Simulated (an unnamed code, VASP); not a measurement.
# One calculation of CdO5, two programs

INCAR

```
SYSTEM = CdO5
PREC     = Accurate       ! precision mode
ENCUT    = 600            ! plane-wave cutoff, eV
EDIFF    = 1E-6           ! SCF threshold, eV
ISMEAR   = 0              ! smearing method
SIGMA    = 0.1            ! smearing width, eV
LREAL    = .FALSE.        ! projectors in reciprocal space
LASPH    = .TRUE.         ! aspherical terms in the spheres
NELM     = 100            ! most SCF steps
ALGO     = Normal         ! electronic algorithm
ISIF     = 3              ! what is computed and relaxed
LWAVE    = .FALSE.        ! write WAVECAR
LCHARG   = .FALSE.        ! write CHGCAR
GGA      = PE             ! functional
IBRION   = 2              ! ionic algorithm
NSW      = 100            ! ionic steps
EDIFFG   = -0.01          ! ionic threshold
```

File KPOINTS:

```
regular mesh
0
G
  12 12 4
  0 0 0
```

POSCAR

```
CdO5
1.0
    3.7796715991      0.0000000000      0.0000000000
   -1.8898357995      3.2732916228      0.0000000000
    0.0000000000      0.0000000000      8.8554815385
Cd O
1 5
Direct
    0.0000000000      0.0000000000      0.0000000000
    0.0000000000      0.0000000000      0.5685309292
    0.0000000000      0.0000000000      0.4314690708
    0.6666666667      0.3333333333      0.5684958101
    0.6666666667      0.3333333333      0.4315041899
    0.3333333333      0.6666666667      0.0000000000
```

Input for the unnamed code:

```yaml
crystal:
  lattice:
    - [3.7796715991, 0.0, 0.0]
    - [-1.8898357995, 3.2732916228, 0.0]
    - [0.0, 0.0, 8.8554815385]
  atoms:
    - { symbol: Cd, position: [0.0, 0.0, 0.0] }
    - { symbol: O, position: [0.0, 0.0, 0.5685309292] }
    - { symbol: O, position: [0.0, 0.0, 0.4314690708] }
    - { symbol: O, position: [0.6666666667, 0.3333333333, 0.5684958101] }
    - { symbol: O, position: [0.6666666667, 0.3333333333, 0.4315041899] }
    - { symbol: O, position: [0.3333333333, 0.6666666667, 0.0] }
basis:
  ecutwfc: 420
kpoints:
  mp_grid: { grid: [12, 12, 4] }
hamiltonian:
  xc: pbe
scf:
  occupations: { method: gaussian, width: 0.1 }
output:
  forces: true
  stress: true
  eigenvalues: true
relax:
  adjacent_minimum: "off"
  f_tol: 0.01
  max_steps: 80
  cell: { stress_tol: 0.05 }
```

Alike in both runs: task relaxation of cell and atoms; functional PBE; k mesh 12 × 12 × 4; occupations gaussian, width 0.1 eV; no spin polarisation.

|  | VASP | unnamed code |
| --- | --- | --- |
| version | VASP 6.6.1 | unnamed code |
| potentials or method | VASP PAW PBE potentials, release 64 (Cd, O) | scalar-relativistic, plane waves, PAW |
| plane-wave cutoff (eV) | 600 | 420 |
| valence electrons in the cell | 42 | 50 |

```csv
,VASP,unnamed code,unnamed code less VASP
"gap on the k mesh at the Fermi level, each at its own relaxed structure (eV)",none,none,-
relaxed volume (Å³/atom),16.67,18.26,+1.590
relaxed length of the cell vector where the two differ most in proportion (Å),8.057,8.855,+0.7984
```

A gap of «none» marks a metal or a gap that the smearing closes. One of these differences is far larger than is usual between the two programs; its cause wasn't traced. VASP's potentials hold 42 valence electrons a cell and the unnamed code's 50, so a difference there can come from the potentials and not from the codes.

Noted on VASP's run: the standard files for N, O and F lose accuracy on very short bonds.

Time and hardware:

|  | unnamed code | VASP |
| --- | --- | --- |
| wall time | 59 s | not given |
| run on | 1 thread | 1 core |
| processor | Intel Xeon at 2.5 GHz (Skylake/Cascade Lake) | Intel Xeon 6975P-C (Granite Rapids) |
| launch command | `dft run input.yaml --threads 1 --pin off --max-ram 2560MiB --backend cpu --events-out ev --progress --plain --runs-dir out` | `mpirun -np 1 vasp_std > vasp.out` |

Each run was timed once on a shared host, so it is rough. The unnamed code's time covers its whole relaxation, of 2 steps. The unnamed code was a development build. These times show the scale of the cost.
